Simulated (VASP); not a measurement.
Input of a VASP 6.6.1 run:

File INCAR:

```
ALGO = Normal ; EDIFF = 1E-7
EDIFFG = -0.01 ; ENCUT = 500
GGA = CA ; GGA_COMPAT = False
IBRION = 2 ; ISIF = 3
ISMEAR = -1 ; LASPH = True
LCHARG = False ; LREAL = False
LWAVE = False ; NELM = 120
NELMIN = 4 ; NSW = 80
PREC = Accurate ; SIGMA = 0.1
```

File KPOINTS:

```
k-points
0
Gamma
  9 9 9
```

POSCAR

```
K
1.0
   -2.6125000000      2.6125000000      2.6125000000
    2.6125000000     -2.6125000000      2.6125000000
    2.6125000000      2.6125000000     -2.6125000000
K
1
Direct
    0.0000000000      0.0000000000      0.0000000000
```

Potentials or basis: VASP PAW LDA potentials, release 64 (K_sv).

Run with:

```bash
$ cat potpaw_LDA.64/K_sv/POTCAR > POTCAR
$ mpirun -np 1 vasp_std > vasp.out
```

(1) Predict the band gap on the k mesh.

(2) Estimate the space group after relaxing (to 0.1 Å).

(3) Predict the relaxed volume.

(4) Predict the relaxed cell.

Answers

(1) zero (an odd number of electrons rules out a gap without spin polarisation).

(2) Im-3m (No. 229).

(3) 64.22 Å³/atom.

(4) a = 4.370 Å, b = 4.370 Å, c = 4.370 Å, α = 109.47°, β = 109.47°, γ = 109.47°.

Run time: the LDA cell relaxation behind this took 44 s of wall time on one MPI rank of Intel Xeon Platinum 8259CL (Skylake/Cascade Lake). The host was shared, so the time is rough.
